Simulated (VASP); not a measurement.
# Ti14Sn (a cell with a defect) in VASP: notebook, part 2 of 2

VASP 6.6.1. Earlier steps stand in the parts before.

### 4 Single point, PBE

Input file INCAR:

```
SYSTEM = Ti14Sn
PREC = Accurate
ENCUT = 400
EDIFF = 1E-6
ISMEAR = 1
SIGMA = 0.1
LREAL = .FALSE.
LASPH = .TRUE.
NELM = 120
ALGO = Normal
ISIF = 2
LWAVE = .FALSE.
LCHARG = .FALSE.
GGA = PE
NBANDS = 104
GGA_COMPAT = .FALSE.
```

Input file KPOINTS:

```
regular mesh
0
G
  4 4 2
  0 0 0
```

Input file POSCAR:

```
Ti14Sn
1.0
    5.8787149800      0.0000000600      0.0000000000
   -2.9393575400      5.0911164800      0.0000000000
    0.0000000000      0.0000000000      9.2970418700
Ti Sn
14 1
Direct
    0.1626129467      0.3333834527      0.1189968826
    0.3362129971      0.1568245360      0.8763299245
    0.1716538780      0.8269484712      0.1216972039
    0.3377694841      0.6691378980      0.3823155849
    0.1476651651      0.8186198465      0.6278447577
    0.3343088371      0.6586321474      0.8711289153
    0.6661102780      0.3244241153      0.1206170754
    0.8266597259      0.1638320305      0.3802557899
    0.6654452258      0.3537622773      0.6275045419
    0.8403958418      0.1693048967      0.8700227570
    0.6635587539      0.8379136437      0.1160586362
    0.8281926322      0.6663443988      0.3690742763
    0.6790408657      0.8340586934      0.6268255087
    0.8355831958      0.6637530222      0.8766136707
    0.3234393346      0.1680403471      0.3794525236
```

Started as:

```sh
$ cat potpaw_PBE.64/Ti_sv/POTCAR potpaw_PBE.64/Sn_d/POTCAR > POTCAR
$ mpirun -np 1 vasp_std > vasp.out
```

It took 29 min on 1 thread of Intel Xeon 8259CL, shared host; peak memory 0.48 GiB.

It converged, with:

| Property | Result |
| --- | --- |
| Free energy | -112.3251 eV |
| Pressure | -2.1 GPa |
| Largest force | 0.020 eV/Å |
| Band gap on the k mesh | zero (bands 91 and 92 overlap by 0.59 eV) |

Forces on the atoms (eV/Å):
```
Ti   0.007 -0.003 -0.003
Ti  -0.001 -0.006 -0.005
Ti   0.013  0.002 -0.004
Ti   0.004 -0.002 -0.004
Ti  -0.003  0.005  0.003
Ti  -0.004  0.017  0.010
Ti   0.011 -0.011 -0.008
Ti   0.002  0.001  0.006
Ti   0.003 -0.005  0.016
Ti  -0.013 -0.001  0.000
Ti  -0.013 -0.002  0.000
Ti  -0.006  0.004  0.010
Ti   0.001  0.000  0.001
Ti   0.007  0.001 -0.016
Sn  -0.007 -0.001 -0.006
```

Stress tensor (GPa, compression positive):
```
-1.90  0.12  0.37
 0.12 -1.62 -0.01
 0.37 -0.01 -2.66
```

Levels at points of the mesh, in eV from the Fermi level:
```
           k point  band 89  band 90  band 91  band 92  band 93  band 94
(0.00, 0.00, 0.00)    -0.26     0.05     0.47     0.54     0.58     0.62
(0.50, 0.00, 0.00)    -0.29    -0.18    -0.14     0.00     0.12     0.17
(0.00, 0.50, 0.00)    -0.29    -0.15    -0.14    -0.01     0.12     0.16
(0.50, 0.50, 0.00)    -0.33    -0.25    -0.14    -0.08     0.07     0.12
(0.00, 0.00, 0.50)    -0.40    -0.02     0.36     0.41     0.56     0.71
(0.50, 0.00, 0.50)    -0.27    -0.19    -0.07     0.11     0.15     0.16
(0.00, 0.50, 0.50)    -0.24    -0.19    -0.07     0.07     0.15     0.20
(0.50, 0.50, 0.50)    -0.28    -0.21    -0.18    -0.07     0.17     0.26
```

Caveat: spin-orbit coupling is left out, which moves the levels of the heavy elements.

### 5 Single point, PBE

Input file INCAR:

```
SYSTEM = Ti14Sn
  PREC = Accurate
  ENCUT = 400
  EDIFF = 1E-6
  ISMEAR = 1
  SIGMA = 0.1
  LREAL = .False.
  LASPH = .True.
  NELM = 120
  ALGO = Normal
  ISIF = 2
  LWAVE = .False.
  LCHARG = .True.
  GGA = PE
  LELF = .True.
  LVHAR = .True.
  NBANDS = 104
  GGA_COMPAT = .False.
```

Input file KPOINTS:

```
regular mesh
0
Gamma
  4 4 2
  0 0 0
```

Input file POSCAR:

```
Ti14Sn
1.0
    5.8787149800      0.0000000600      0.0000000000
   -2.9393575400      5.0911164800      0.0000000000
    0.0000000000      0.0000000000      9.2970418700
Ti Sn
14 1
Direct
    0.1631772795      0.3345389949      0.1244364623
    0.3364190529      0.1610674168      0.8728615094
    0.1639980033      0.8400459913      0.1230383832
    0.3211106549      0.6982059819      0.3675537927
    0.1770205426      0.7973879610      0.6322163632
    0.3404056497      0.6575184427      0.8745879726
    0.6573875838      0.3338839265      0.1232999718
    0.7996387490      0.1769323007      0.3677380448
    0.7003161341      0.3211609800      0.6324966675
    0.8397224157      0.1574057386      0.8749101181
    0.6571178548      0.8405934096      0.1186310673
    0.8177309459      0.6804371820      0.3654014952
    0.6881295335      0.8108201757      0.6256981609
    0.8417017108      0.6559394118      0.8743372477
    0.2919441622      0.2055883001      0.4268733061
```

Started as:

```sh
$ cat potpaw_PBE.64/Ti_sv/POTCAR potpaw_PBE.64/Sn_d/POTCAR > POTCAR
$ mpirun -np 1 vasp_std > vasp.out
```

It took 32 min on 1 thread of Intel Xeon 8259CL, shared host; peak memory 0.48 GiB.

The run converged. Its results:

| Item | Value |
| --- | --- |
| Free energy | -111.9869 eV |
| Pressure | -2.5 GPa |
| Largest force | 0.515 eV/Å |
| Band gap on the k mesh | zero (bands 91 and 92 overlap by 0.35 eV) |

Forces in eV/Å, atoms in the order of the input:
```
Ti  -0.040  0.022 -0.002
Ti  -0.002  0.000  0.061
Ti   0.000  0.026  0.049
Ti   0.068 -0.050  0.054
Ti  -0.109  0.064  0.038
Ti  -0.034  0.006  0.022
Ti  -0.019 -0.014  0.046
Ti   0.075 -0.034  0.050
Ti  -0.114  0.060  0.027
Ti  -0.017  0.023  0.018
Ti   0.008 -0.002  0.012
Ti   0.071 -0.050  0.018
Ti  -0.080  0.047  0.008
Ti  -0.050  0.032  0.032
Sn   0.244 -0.132 -0.434
```

Stress tensor (GPa, compression positive):
```
-1.77 -0.90  1.57
-0.90 -2.80 -0.90
 1.57 -0.90 -2.83
```

Levels at points of the mesh, in eV from the Fermi level:
| k point | band 87 | band 88 | band 89 | band 90 | band 91 | band 92 | band 93 | band 94 | band 95 | band 96 |
| --- | --- | --- | --- | --- | --- | --- | --- | --- | --- | --- |
| (0.00, 0.00, 0.00) | -0.35 | -0.31 | -0.16 | 0.06 | 0.24 | 0.57 | 0.63 | 0.69 | 0.69 | 0.78 |
| (0.50, 0.00, 0.00) | -0.39 | -0.31 | -0.30 | -0.27 | -0.04 | -0.03 | 0.11 | 0.21 | 0.23 | 0.28 |
| (0.00, 0.50, 0.00) | -0.39 | -0.31 | -0.30 | -0.27 | -0.04 | -0.03 | 0.11 | 0.21 | 0.23 | 0.28 |
| (0.50, 0.50, 0.00) | -0.33 | -0.27 | -0.22 | -0.13 | -0.09 | -0.09 | -0.04 | 0.12 | 0.19 | 0.21 |
| (0.00, 0.00, 0.50) | -0.50 | -0.35 | -0.21 | -0.09 | 0.19 | 0.51 | 0.57 | 0.70 | 0.70 | 0.76 |
| (0.50, 0.00, 0.50) | -0.48 | -0.32 | -0.23 | -0.14 | -0.12 | 0.10 | 0.17 | 0.22 | 0.26 | 0.37 |
| (0.00, 0.50, 0.50) | -0.48 | -0.32 | -0.23 | -0.14 | -0.12 | 0.10 | 0.17 | 0.22 | 0.26 | 0.37 |
| (0.50, 0.50, 0.50) | -0.40 | -0.37 | -0.24 | -0.21 | -0.13 | 0.11 | 0.16 | 0.26 | 0.31 | 0.32 |

Caveat: spin-orbit coupling is left out, which moves the levels of the heavy elements.

### 6 Overview

| level | cell | gap on the mesh (eV) | pressure (GPa) | largest force (eV/Å) |
| --- | --- | --- | --- | --- |
| PBE | as given, atomic positions A | none | -2.5 | 0.51 |
| PBEsol | as given, atomic positions B | none | -6.0 | 0.09 |
| PBE | as given, atomic positions B | none | -2.1 | 0.02 |

Alike in all rows: task single point; potentials or basis VASP PAW PBE potentials, release 64 (Ti_sv, Sn_d); no spin polarisation; k mesh 4 × 4 × 2; cutoff (eV) 400; smearing methfessel-paxton 0.1 eV.

The pressure there spans -6.0 GPa (PBEsol) to -2.1 GPa (PBE); a positive pressure means that this level wants a larger cell, a negative one a smaller.

Caveats: spin-orbit coupling is left out, which moves the levels of the heavy elements; the PAW data sets were made with another functional, which shifts forces and pressure a little (at least some runs).

Total energies depend on the potentials used, so only differences within one code and one set of settings carry meaning.
